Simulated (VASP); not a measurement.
# HfO2 in VASP: further runs, part 2 of 2

VASP 6.6.1. The steps go on from the part before.

### Step 4. Single point, PBE

This run uses another cell than the first one.

The input, INCAR:

```
  PREC = Accurate
  ENCUT = 520
  EDIFF = 1E-6
  ISMEAR = -1
  SIGMA = 0.02
  LREAL = False
  LASPH = True
  NELM = 60
  ALGO = Normal
  ISIF = 2
  LWAVE = False
  LCHARG = False
  LDIPOL = True
  IDIPOL = 3
  DIPOL = 0.5 0.5 0.307
  GGA = PE
  NBANDS = 18
```

The input, KPOINTS:

```
regular mesh
0
Gamma
  12 12 1
```

The input, POSCAR:

```
HfO2
1.0
    3.2321256661      0.0000000000      0.0000000000
   -1.6160628331      2.7991029351      0.0000000000
    0.0000000000      0.0000000000     29.2760023432
Hf O
1 2
Direct
    0.0000000000      0.0000000000      0.3074190217
    0.3333333333      0.6666666667      0.3401971081
    0.6666666667      0.3333333333      0.2746409353
```

Potentials or basis: VASP PAW PBE potentials, release 64 (Hf_pv, O).

Run with:

```console
cat potpaw_PBE.64/Hf_pv/POTCAR potpaw_PBE.64/O/POTCAR > POTCAR
mpirun -np 1 vasp_std > vasp.out
```

OUTCAR:

```text
PREC = Accurate
   ENCUT = 520
   EDIFF = 1E-6
   ISMEAR = -1
   LREAL = False
   LASPH = True
   NELM = 60
   ISIF = 2
   GGA = PE

 ion  position               nearest neighbor table
   1  0.000  0.000  0.307-   2 2.10   3 2.10   3 2.10   2 2.10   3 2.10   2 2.10
   2  0.333  0.667  0.340-   1 2.10   1 2.10   1 2.10
   3  0.667  0.333  0.275-   1 2.10   1 2.10   1 2.10

  LATTYP: Found a hexagonal cell.
 ALAT       =     3.2321256661
 C/A-ratio  =     9.0578168573

  Lattice vectors:

 A1 = (   3.2321256661,   0.0000000000,   0.0000000000)
 A2 = (  -1.6160628331,   2.7991029351,   0.0000000000)
 A3 = (   0.0000000000,   0.0000000000,  29.2760023432)

Analysis of symmetry for initial positions (statically):
=====================================================================
 Subroutine PRICEL returns:
 Original cell was already a primitive cell.

 Routine SETGRP: Setting up the symmetry group for a
 hexagonal supercell.

 Subroutine GETGRP returns: Found 12 space group operations
 (whereof  6 operations were pure point group operations)
 out of a pool of 24 trial point group operations.

The static configuration has the point symmetry C_3v.
 The point group associated with its full space group is D_3d.

Analysis of symmetry for dynamics (positions and initial velocities):
=====================================================================
 Subroutine PRICEL returns:
 Original cell was already a primitive cell.

 Routine SETGRP: Setting up the symmetry group for a
 hexagonal supercell.

 Subroutine GETGRP returns: Found 12 space group operations
 (whereof  6 operations were pure point group operations)
 out of a pool of 24 trial point group operations.

The dynamic configuration has the point symmetry C_3v.
 The point group associated with its full space group is D_3d.

 Subroutine INISYM returns: Found 12 space group operations
 (whereof  6 operations are pure point group operations),
 and found     1 'primitive' translations
[... 114 lines left out ...]
  Thomas-Fermi vector in A             =   1.802154
   LORBIT       =      0    0 simple, 1 ext, 2 COOP (PROOUT), +10 PAW based schemes
   GGA     = PE    functional components
   LHFCALC =     F    Hartree Fock is set to
   AEXX    =    0.0000 exact exchange contribution
   IVDW    =     0    specifies the selected vdW correction
   LEPSILON=     F    determine dielectric tensor
   LRPA    =     F    only Hartree local field effects (RPA)
 non-spin polarized calculation
  energy-cutoff  :      520.00
  volume of cell :      264.86
 maximum number of plane-waves:      7236
   NGX = 13   NGY = 13   NGZ =109

 dipolmoment           0.000000      0.000000     -0.000038 electrons x Angstroem

 number of electron      22.0000009 magnetization

 dipolmoment           0.000000      0.000000      0.000003 electrons x Angstroem

 Free energy of the ion-electron system (eV)
  ---------------------------------------------------
  ext. energy  EPLUGINS =         0.00000000
  ---------------------------------------------------
  free energy    TOTEN  =       -29.83703309 eV

  energy without entropy =      -29.83703309  energy(sigma->0) =      -29.83703309

 E-fermi :  -6.0594     XC(G=0):  -1.9161

 val. band max:       -6.4960644547   @ k =   0.1667   0.1667   0.0000
 cond. band min:      -1.5524363487   @ k =   0.5000  -0.0000   0.0000
 fundamental gap:      4.9436281060
 Fermi energy:        -6.0593696286

 k-point     1 :       0.0000    0.0000    0.0000
  band No.  band energies     occupation
      1     -35.5164      2.00000
      2     -35.0336      2.00000
      3     -35.0336      2.00000
      4     -23.6300      2.00000
      5     -21.7048      2.00000
      6     -10.1267      2.00000
[... 376 lines left out ...]
      5     -22.2441      2.00000
      6      -9.4414      2.00000
[... 10 lines left out ...]
     17       5.5512      0.00000
     18       6.3782      0.00000

------------------------ aborting loop because EDIFF is reached ----------------------------------------

 vacuum level on the upper side and lower side of the slab       (xc-potential included)        -0.007        -0.007

  FORCE on cell =-STRESS in cart. coord.  units (eV):
  Direction    XX          YY          ZZ          XY          YZ          ZX
  --------------------------------------------------------------------------------------
  -------------------------------------------------------------------------------------
  Total        0.4560463      0.4560463      0.2177341     -0.0000000     -0.0000000     -0.0000000
  in kB        2.7586754      2.7586754      1.3170984     -0.0000000     -0.0000000     -0.0000000
  external PRESSURE =       2.2781497 kB  Pullay stress =       0.0000000 kB

 VOLUME and BASIS-vectors are now :
 -----------------------------------------------------------------------------
  energy-cutoff  :      520.00
  volume of cell :      264.86
      direct lattice vectors                 reciprocal lattice vectors
     3.232125666  0.000000000  0.000000000     0.309393911  0.178628658  0.000000000
    -1.616062833  2.799102935  0.000000000     0.000000000  0.357257315  0.000000000
     0.000000000  0.000000000 29.276002343     0.000000000  0.000000000  0.034157669

 POSITION                                       TOTAL-FORCE (eV/Angst)
 -----------------------------------------------------------------------------------
      0.00000      0.00000      9.00000         0.000000      0.000000     -0.000000
     -0.00000      1.86607      9.95961         0.000000     -0.000000      0.138217
      1.61606      0.93303      8.04039        -0.000000      0.000000     -0.138217
 -----------------------------------------------------------------------------------
    total drift:                                0.000000      0.000000      0.000047

  FREE ENERGIE OF THE ION-ELECTRON SYSTEM (eV)
  ---------------------------------------------------
  free  energy   TOTEN  =       -29.8370330895 eV

  energy  without entropy=      -29.8370330895  energy(sigma->0) =      -29.83703309

 vacuum level on the upper side and lower side of the slab         1.364         1.364
```

Run time: 69 s. Hardware: 1 thread of AMD EPYC 9R45 (Zen 5), shared host; peak memory 0.35 GiB.

Results:

| Item | Value |
| --- | --- |
| Free energy | -29.8370 eV |
| Largest force | 0.138 eV/Å |
| Band gap on the k mesh | 4.94 eV (least direct gap 5.18 eV) |

Forces in eV/Å, atoms in the order of the input:
```
Hf   0.000  0.000  0.000
O    0.000  0.000  0.138
O    0.000  0.000 -0.138
```

Caveat: spin-orbit coupling is left out, which moves the levels of the heavy elements.

### Step 5. Summary

| level | potentials or basis | cell | gap on the mesh (eV) | largest force (eV/Å) |
| --- | --- | --- | --- | --- |
| LDA | VASP PAW LDA potentials, release 64 (Hf_pv, O) | a = 3.196, b = 3.196, c = 29.276 Å, angles 90.0, 90.0, 120.0°, 3 atoms | 4.91 | 0.17 |
| PBEsol | VASP PAW PBE potentials, release 64 (Hf_pv, O) | a = 3.219, b = 3.219, c = 29.276 Å, angles 90.0, 90.0, 120.0°, 3 atoms | 4.88 | 0.19 |
| PBE | VASP PAW PBE potentials, release 64 (Hf_pv, O) | a = 3.232, b = 3.232, c = 29.276 Å, angles 90.0, 90.0, 120.0°, 3 atoms | 4.94 | 0.14 |

Alike in all rows: task single point; no spin polarisation; k mesh 12 × 12 × 1; cutoff (eV) 520; smearing fermi-dirac 0.02 eV.

Caveats: spin-orbit coupling is left out, which moves the levels of the heavy elements; the PAW data sets were made with another functional, which shifts forces and pressure a little (at least some runs).

Total energies depend on the potentials used, so only differences within one code and one set of settings carry meaning.
